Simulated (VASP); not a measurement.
# Hf2Si5O4 (an interface model) in VASP: a series of runs

The runs below take Hf2Si5O4 (an interface model) through single point, with PBE.

All numbers are computed with VASP 6.6.1; they aren't measurements. Logs are shortened: lines on timing, memory, paths and dates and some standing lists are left out, and cuts for length are marked.

### Step 1. The cell of the first run

The cell holds layers of an interface, 44 atoms: a = 5.470 Å, b = 5.470 Å, c = 24.329 Å, α = 90.00°, β = 90.00°, γ = 90.00°.

### Step 2. Single point, PBE

The input, INCAR:

```
SYSTEM = Hf2Si5O4
PREC = Accurate
ENCUT = 520
EDIFF = 1E-6
ISMEAR = 0
SIGMA = 0.05
LREAL = Auto
LASPH = .True.
NELM = 60
ALGO = Normal
ISIF = 2
LWAVE = .False.
LCHARG = .True.
GGA = PE
LELF = .True.
LVHAR = .True.
NBANDS = 156
LUSENCCL = .False.
```

The input, KPOINTS:

```
Automatic mesh
0
Gamma
  5 5 1
  0 0 0
```

The input, POSCAR:

```
Hf2Si5O4
1.0
    5.4700937548      0.0000000000      0.0000000000
    0.0000000000      5.4700937548      0.0000000000
    0.0000000000      0.0000000000     24.3289106449
Si O Hf
20 16 8
Direct
    0.2260307992      0.2431978602      0.0350591568
   -0.0768710227      0.5871084868      0.0287120020
   -0.4271098472      0.4347355657      0.0793800659
    0.0574057094     -0.0808500042      0.0867322912
   -0.2002981039      0.1829010444      0.1396016377
   -0.6679108005      0.6956124470      0.1399922836
   -0.9471498798      0.4522821623      0.1929529968
   -0.4502044755     -0.0404664055      0.1990854357
   -0.7059993434      0.2175539122      0.2531759967
   -1.1959328109      0.7105213882      0.2515723919
   -1.4677297016      0.4874506916      0.3086356386
   -0.9637484498     -0.0259467263      0.3084332475
   -1.2170271467      0.2356478910      0.3617604701
   -1.7192499594      0.7422987431      0.3680684407
   -1.9908323526      0.4907762426      0.4210508330
   -1.4762148136      0.0223677216      0.4211460180
   -1.7280791305      0.2737156889      0.4808834142
   -2.2482294517      0.7535359850      0.4745452400
   -2.5843711554      0.6319804939      0.5330572083
   -1.9124412460     -0.0754195137      0.5225856459
   -2.0278003482      0.0044146711      0.5872555974
   -2.1228537395      0.5134151912      0.5890246895
   -1.6174072405      0.5495034220      0.6674542150
   -1.6000643381      0.0483870026      0.6623968614
   -2.1226977170      0.1073154208      0.6868615163
   -2.1001379602     -0.3979327335      0.6902708816
   -1.5293566292     -0.3120913726      0.7640809773
   -1.7018277547      0.1782234164      0.7616753002
   -2.0358014341     -0.1326548861      0.7930154936
   -2.2021134961      0.3686939656      0.7929930390
   -1.6273732987      0.4299036249      0.8593459326
   -1.6236269022     -0.0511764105      0.8721174148
   -2.1457890419      0.0030964887      0.8919895007
   -2.1106039730     -0.5023923066      0.8914743484
   -1.5666941084     -0.4429191556      0.9572977397
   -1.7027914177      0.0922601611      0.9722890165
   -1.9068405960      0.3227003706      0.6354243280
   -2.2971540740     -0.2103584110      0.6267750308
   -1.4083044175      0.3365270931      0.7223332138
   -1.8098221364     -0.1567866045      0.7215954547
   -1.9207616199      0.2011822500      0.8328351491
   -2.3257920947     -0.2879911618      0.8351932454
   -1.4454013136      0.2467416466      0.9188985343
   -1.8468568622     -0.2631727922      0.9306248225
```

Potentials or basis: VASP PAW PBE potentials, release 64 (Si, O, Hf_pv).

Launch:

```sh
cat potpaw_PBE.64/Si/POTCAR potpaw_PBE.64/O/POTCAR potpaw_PBE.64/Hf_pv/POTCAR > POTCAR
mpirun -np 1 vasp_std > vasp.out
```

OUTCAR:

```text
SYSTEM = Hf2Si5O4
   PREC = Accurate
   ENCUT = 520
   EDIFF = 1E-6
   ISMEAR = 0
   LREAL = Auto
   LASPH = .True.
   NELM = 60
   ISIF = 2
   GGA = PE

 ion  position               nearest neighbor table
   1  0.226  0.243  0.035-  36 1.78   4 2.36   3 2.42   2 2.51  43 3.35
   2  0.923  0.587  0.029-   4 2.41   3 2.43   1 2.51  44 2.82
   3  0.573  0.435  0.079-   5 2.36   1 2.42   2 2.43   6 2.44
   4  0.057  0.919  0.087-   6 2.33   1 2.36   5 2.39   2 2.41
   5  0.800  0.183  0.140-   8 2.34   3 2.36   4 2.39   7 2.40
   6  0.332  0.696  0.140-   4 2.33   8 2.36   7 2.40   3 2.44
   7  0.053  0.452  0.193-   9 2.35   6 2.40   5 2.40  10 2.43
[... 9 lines left out ...]
  17  0.272  0.274  0.481-  15 2.37  20 2.39  16 2.43  19 2.46
  18  0.752  0.754  0.475-  16 2.32  20 2.37  15 2.40  19 2.42
  19  0.416  0.632  0.533-  20 2.42  18 2.42  17 2.46  38 2.90  37 3.49
  20  0.088  0.925  0.523-  21 1.75  18 2.37  17 2.39  19 2.42  38 3.38  37 3.50
  21  0.972  0.004  0.587-  20 1.75  38 2.12  37 2.20
  22  0.877  0.513  0.589-  37 1.94  38 2.01
  23  0.383  0.550  0.667-  39 2.11  37 2.16  40 2.33  38 2.40
  24  0.400  0.048  0.662-  40 2.16  37 2.34  38 2.35  39 2.39
  25  0.877  0.107  0.687-  37 2.09  39 2.18  40 2.39  38 2.46
  26  0.900  0.602  0.690-  38 2.14  40 2.20  37 2.29  39 2.36
  27  0.471  0.688  0.764-  40 2.04  42 2.06  39 2.27
  28  0.298  0.178  0.762-  39 2.06  41 2.11  40 2.16
  29  0.964  0.867  0.793-  42 2.07  40 2.14  41 2.16
  30  0.798  0.369  0.793-  41 2.04  39 2.06  42 2.24
  31  0.373  0.430  0.859-  43 2.02  41 2.13  42 2.33  44 2.70
  32  0.376  0.949  0.872-  44 2.20  43 2.21  42 2.27  41 2.34
  33  0.854  0.003  0.892-  41 2.18  43 2.21  42 2.33  44 2.38
  34  0.889  0.498  0.891-  42 2.15  44 2.17  43 2.38  41 2.40
  35  0.433  0.557  0.957-  44 1.93  43 2.05
  36  0.297  0.092  0.972-   1 1.78  43 2.09  44 2.33
  37  0.093  0.323  0.635-  22 1.94  25 2.09  23 2.16  21 2.20  26 2.29  24 2.34  38 3.34  40 3.40
                            39 3.45  39 3.46  19 3.49  20 3.50  40 3.58  38 3.62
  38  0.703  0.790  0.627-  22 2.01  21 2.12  26 2.14  24 2.35  23 2.40  25 2.46  19 2.90  37 3.34
                            20 3.38  39 3.45  40 3.54  37 3.62  40 3.64  39 3.84
  39  0.592  0.337  0.722-  28 2.06  30 2.06  23 2.11  25 2.18  27 2.27  26 2.36  24 2.39  37 3.45
                            38 3.45  42 3.46  37 3.46  40 3.48  40 3.54  38 3.84  41 3.86
  40  0.190  0.843  0.722-  27 2.04  29 2.14  24 2.16  28 2.16  26 2.20  23 2.33  25 2.39  41 3.40
                            37 3.40  39 3.48  39 3.54  38 3.54  37 3.58  38 3.64
  41  0.079  0.201  0.833-  30 2.04  28 2.11  31 2.13  29 2.16  33 2.18  32 2.34  34 2.40  43 3.35
                            40 3.40  42 3.47  44 3.50  43 3.56  42 3.57  44 3.80  39 3.86
  42  0.674  0.712  0.835-  27 2.06  29 2.07  34 2.15  30 2.24  32 2.27  33 2.33  31 2.33  43 3.32
                            39 3.46  41 3.47  44 3.50  41 3.57  43 3.62  44 3.68
  43  0.555  0.247  0.919-  31 2.02  35 2.05  36 2.09  33 2.21  32 2.21  34 2.38  42 3.32  41 3.35
                             1 3.35  44 3.48  41 3.56  44 3.56  42 3.62
  44  0.153  0.737  0.931-  35 1.93  34 2.17  32 2.20  36 2.33  33 2.38  31 2.70   2 2.82  43 3.48
                            42 3.50  41 3.50  43 3.56  42 3.68  41 3.80

  LATTYP: Found a simple tetragonal cell.
 ALAT       =     5.4700937548
 C/A-ratio  =     4.4476222411

  Lattice vectors:

 A1 = (   5.4700937548,   0.0000000000,   0.0000000000)
 A2 = (   0.0000000000,   5.4700937548,   0.0000000000)
 A3 = (   0.0000000000,   0.0000000000,  24.3289106449)

Analysis of symmetry for initial positions (statically):
=====================================================================
 Subroutine PRICEL returns:
 Original cell was already a primitive cell.

 Routine SETGRP: Setting up the symmetry group for a
 simple tetragonal supercell.

 Subroutine GETGRP returns: Found  1 space group operations
 (whereof  1 operations were pure point group operations)
 out of a pool of 16 trial point group operations.

The static configuration has the point symmetry C_1 .

Analysis of symmetry for dynamics (positions and initial velocities):
=====================================================================
 Subroutine PRICEL returns:
 Original cell was already a primitive cell.

 Routine SETGRP: Setting up the symmetry group for a
 simple tetragonal supercell.

 Subroutine GETGRP returns: Found  1 space group operations
 (whereof  1 operations were pure point group operations)
 out of a pool of 16 trial point group operations.

The dynamic configuration has the point symmetry C_1 .

 Subroutine INISYM returns: Found  1 space group operations
 (whereof  1 operations are pure point group operations),
 and found     1 'primitive' translations
[... 121 lines left out ...]
     0.000000000  0.000000000  0.041103361     0.000000000  0.000000000  1.000000000

  Length of vectors
     0.036562445  0.036562445  0.041103361

  Shift w.r.t. Gamma in fractional coordinates (k-lattice)
     0.000000000  0.000000000  0.000000000

 Subroutine IBZKPT returns following result:
 ===========================================

 Found     13 irreducible k-points:

 Following reciprocal coordinates:
            Coordinates               Weight
  0.000000  0.000000  0.000000      1.000000
  0.200000  0.000000  0.000000      2.000000
  0.000000  0.200000  0.000000      2.000000
  0.400000  0.000000  0.000000      2.000000
  0.000000  0.400000  0.000000      2.000000
  0.200000  0.200000  0.000000      2.000000
 -0.200000  0.200000  0.000000      2.000000
  0.400000  0.200000  0.000000      2.000000
 -0.200000  0.400000  0.000000      2.000000
 -0.400000  0.200000  0.000000      2.000000
  0.200000  0.400000  0.000000      2.000000
  0.400000  0.400000  0.000000      2.000000
 -0.400000  0.400000  0.000000      2.000000
   k-points           NKPTS =     13   k-points in BZ     NKDIM =     13   number of bands    NBANDS=    156
   number of dos      NEDOS =    301   number of ions     NIONS =     44
   total plane-waves  NPLWV = 338688
   dimension x,y,z NGX =    42 NGY =   42 NGZ =  192
   dimension x,y,z NGXF=    84 NGYF=   84 NGZF=  384
   ions per type =              20  16   8
   NGX,Y,Z   is equivalent  to a cutoff of  12.76, 12.76, 13.12 a.u.
   NGXF,Y,Z  is equivalent  to a cutoff of  25.53, 25.53, 26.24 a.u.
 SYSTEM =  Hf2Si5O4
   PREC   = accura    normal or accurate (medium, high low for compatibility)
   ISTART =      0    job   : 0-new  1-cont  2-samecut
   ICHARG =      2    charge: 1-file 2-atom 10-const
   ISPIN  =      1    spin polarized calculation?
   LNONCOLLINEAR =      F non collinear calculations
   LSORBIT =      F    spin-orbit coupling
   LASPH  =      T    aspherical Exc in radial PAW
   ENCUT  =  520.0 eV  38.22 Ry    6.18 a.u.  10.17 10.17 45.24*2*pi/ulx,y,z
   NELM   =     60;   NELMIN=  2; NELMDL= -5     # of ELM steps
   EDIFF  = 0.1E-05   stopping-criterion for ELM
   LREAL  =      T    real-space projection
   EDIFFG = 0.1E-04   stopping-criterion for IOM
   NSW    =      0    number of steps for IOM
   IBRION =     -1    ionic relax: 0-MD 1-quasi-New 2-CG
   NFREE  =      0    steps in history (QN), initial steepest desc. (CG)
   ISIF   =      2    stress and relaxation
   ISYM   =      2    0-nonsym 1-usesym 2-fastsym
   POTIM  = 0.5000    time-step for ionic-motion
   TEBEG  =    0.0;   TEEND  =   0.0 temperature during run
   PSTRESS=    0.0 pullay stress
   NELECT =     256.0000    total number of electrons
   NUPDOWN=      -1.0000    fix difference up-down
   EMIN   =  10.00;   EMAX   =-10.00  energy-range for DOS
   EFERMI =   0.00;   METHOD = LEGACY
   ISMEAR =     0;   SIGMA  =   0.05  broadening in eV -4-tet -1-fermi 0-gaus
   EFERMI_NEDOS =   21; number of points for ismear=-14 and -15
   IALGO  =     38    algorithm
   IMIX   =      4    mixing-type and parameters
     AMIX     =   0.40;   BMIX     =  1.00
     AMIX_MAG =   1.60;   BMIX_MAG =  1.00
  volume/ion in A,a.u.               =      16.54       111.65
  Fermi-wavevector in a.u.,A,eV,Ry     =   1.155538  2.183649 18.167413  1.335267
  Thomas-Fermi vector in A             =   2.292165
   LORBIT       =      0    0 simple, 1 ext, 2 COOP (PROOUT), +10 PAW based schemes
   GGA     = PE    functional components
   LHFCALC =     F    Hartree Fock is set to
   AEXX    =    0.0000 exact exchange contribution
   IVDW    =     0    specifies the selected vdW correction
   LEPSILON=     F    determine dielectric tensor
   LRPA    =     F    only Hartree local field effects (RPA)
 non-spin polarized calculation
 Gauss-broadening in eV      SIGMA  =   0.05
  energy-cutoff  :      520.00
  volume of cell :      727.97
 maximum number of plane-waves:     19652
 NGX is ok and might be reduce to    42
   NGX = 21   NGY = 21   NGZ = 91

 number of electron     255.9999995 magnetization

 Free energy of the ion-electron system (eV)
  ---------------------------------------------------
  ext. energy  EPLUGINS =         0.00000000
  ---------------------------------------------------
  free energy    TOTEN  =      -344.32396116 eV

  energy without entropy =     -344.32396116  energy(sigma->0) =     -344.32396116

 E-fermi :   5.3433     XC(G=0):  -9.8946

 val. band max:        5.0488762579   @ k =  -0.4000   0.4000   0.0000
 cond. band min:       5.8954983151   @ k =   0.0000   0.0000   0.0000
 fundamental gap:      0.8466220573
 Fermi energy:         5.3432904954

 k-point     1 :       0.0000    0.0000    0.0000
  band No.  band energies     occupation
      1     -27.6099      2.00000
      2     -27.5200      2.00000
      3     -27.5108      2.00000
      4     -27.4830      2.00000
      5     -27.4137      2.00000
      6     -27.3926      2.00000
[... 1848 lines left out ...]
    139       7.2356      0.00000
    140       7.2883      0.00000
 [bands above 140 left out]

------------------------ aborting loop because EDIFF is reached ----------------------------------------

  FORCE on cell =-STRESS in cart. coord.  units (eV):
  Direction    XX          YY          ZZ          XY          YZ          ZX
  --------------------------------------------------------------------------------------
  -------------------------------------------------------------------------------------
  Total      -36.2798866    -28.6133722     -4.4044229     -0.2787140    -16.8190064     11.2268410
  in kB      -79.8480473    -62.9748907     -9.6936512     -0.6134188    -37.0167865     24.7090445
  external PRESSURE =     -50.8388631 kB  Pullay stress =       0.0000000 kB

 VOLUME and BASIS-vectors are now :
 -----------------------------------------------------------------------------
  energy-cutoff  :      520.00
  volume of cell :      727.97
      direct lattice vectors                 reciprocal lattice vectors
     5.470093755  0.000000000  0.000000000     0.182812223  0.000000000  0.000000000
     0.000000000  5.470093755  0.000000000     0.000000000  0.182812223  0.000000000
     0.000000000  0.000000000 24.328910645     0.000000000  0.000000000  0.041103361

 POSITION                                       TOTAL-FORCE (eV/Angst)
 -----------------------------------------------------------------------------------
      1.23641      1.33032      0.85295        -0.001781      0.010801      0.020225
      5.04960      3.21154      0.69853         0.007140      0.009150     -0.016041
      3.13376      2.37804      1.93123        -0.001332     -0.002538      0.001373
      0.31401      5.02784      2.11010        -0.000845      0.003719     -0.001544
      4.37444      1.00049      3.39636         0.000977     -0.000581      0.001676
      1.81656      3.80507      3.40586        -0.001428      0.002873      0.001570
[... 36 lines left out ...]
      3.03371      1.34970     22.35580        -0.137188      0.045210     -0.066728
      0.83771      4.03051     22.64109         0.088983     -0.004769     -0.072310
 -----------------------------------------------------------------------------------
    total drift:                                0.012958      0.000558     -0.009314

  FREE ENERGIE OF THE ION-ELECTRON SYSTEM (eV)
  ---------------------------------------------------
  free  energy   TOTEN  =      -344.3239611637 eV

  energy  without entropy=     -344.3239611637  energy(sigma->0) =     -344.32396116
```

Run time: 3.6 min. Hardware: 1 × NVIDIA H100 80GB with 1 thread of Intel Xeon 8481C, shared host; peak memory 2 GiB.

Results:

| Item | Value |
| --- | --- |
| Free energy | -344.3240 eV |
| Pressure | -5.1 GPa |
| Largest force | 0.164 eV/Å |
| Band gap on the k mesh | 0.85 eV (least direct gap 0.85 eV) |

Forces on the atoms (eV/Å):
```
Si  -0.002  0.011  0.020
Si   0.007  0.009 -0.016
Si  -0.001 -0.003  0.001
Si  -0.001  0.004 -0.002
Si   0.001 -0.001  0.002
Si  -0.001  0.003  0.002
Si   0.001 -0.004  0.002
Si   0.002  0.000 -0.001
Si   0.000  0.003  0.001
Si  -0.003  0.003  0.002
Si   0.002 -0.005 -0.001
Si   0.000 -0.001 -0.001
Si  -0.003  0.004  0.001
Si  -0.001  0.003 -0.003
Si   0.004 -0.005  0.004
Si   0.000 -0.001 -0.002
Si  -0.005  0.003  0.000
Si   0.004  0.002 -0.003
Si   0.007  0.001  0.009
Si   0.007 -0.009 -0.016
O   -0.067  0.020  0.135
O    0.025  0.039  0.149
O   -0.008 -0.047  0.045
O   -0.031 -0.011  0.060
O    0.022  0.053 -0.035
O    0.013  0.013 -0.062
O   -0.013  0.005  0.008
O    0.009 -0.031 -0.019
O   -0.009  0.033  0.030
O    0.007 -0.010 -0.001
O    0.015 -0.079  0.057
O    0.007  0.031  0.056
O   -0.003  0.019 -0.040
O   -0.015  0.051 -0.039
O   -0.075 -0.045 -0.101
O    0.071 -0.015 -0.130
Hf  -0.110 -0.016  0.044
Hf   0.150 -0.059  0.033
Hf  -0.014  0.057  0.049
Hf   0.028  0.040  0.068
Hf   0.001 -0.042 -0.080
Hf   0.030 -0.062 -0.087
Hf  -0.137  0.045 -0.067
Hf   0.089 -0.005 -0.072
```

Stress tensor (GPa, compression positive):
```
-7.98 -0.06  2.47
-0.06 -6.30 -3.70
 2.47 -3.70 -0.97
```

Caveat: spin-orbit coupling is left out, which moves the levels of the heavy elements.

(Part 1 of 2 ends here.)
